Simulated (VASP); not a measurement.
Write the native input for VASP 6.6.1 that does the following.

| Item | Value |
| --- | --- |
| Task | single point |
| Functional | PBE |
| Potentials or basis | VASP PAW PBE potentials, release 64 (N) |
| Cutoff | 520 eV |
| k mesh | 1 × 1 × 1 |
| Occupations | gaussian, width 0.005 eV |
| Spin | no spin polarisation |
| Dipole correction | no |
| Further INCAR settings | ALGO = Normal; EDIFF = 1e-06; NBANDS = 12; ISYM = 0; NELMDL = -8 |

The structure of N2 lies in POSCAR:

```
N
1.0
   14.0000000000      0.0000000000      0.0000000000
    0.0000000000     14.5000000000      0.0000000000
    0.0000000000      0.0000000000     15.0000000000
N
2
Direct
    0.5009802334      0.4994816350      0.4632763450
    0.4990197666      0.5005183650      0.5367236550
```

These files were run (other wordings do the same):

INCAR

```
SYSTEM = N
PREC = Accurate ; ENCUT = 520
EDIFF = 1E-6 ; ISMEAR = 0
SIGMA = 0.005 ; LREAL = .False.
LASPH = .True. ; NELM = 120
ALGO = Normal ; ISIF = 2
LWAVE = .False. ; LCHARG = .False.
GGA = PE ; ISYM = 0
NBANDS = 12 ; GGA_COMPAT = .False.
NELMDL = -8
```

KPOINTS

```
regular mesh
0
Gamma
  1 1 1
  0 0 0
```

Potentials or basis: VASP PAW PBE potentials, release 64 (N).

The run is started by

```sh
$ cat potpaw_PBE.64/N/POTCAR > POTCAR
$ mpirun -np 1 vasp_gam > vasp.out
```

Results of the run:

```
Largest force                   : 1.739 eV/Å
Gap between the frontier levels : 8.20 eV
```

Caveat: the standard files for N, O and F lose accuracy on very short bonds.

It took 3.7 min on 1 thread of Intel(R) Xeon(R) Platinum 8259CL CPU @ 2.50GHz (Skylake/Cascade Lake), on a shared host, peak memory 1.7 GiB.
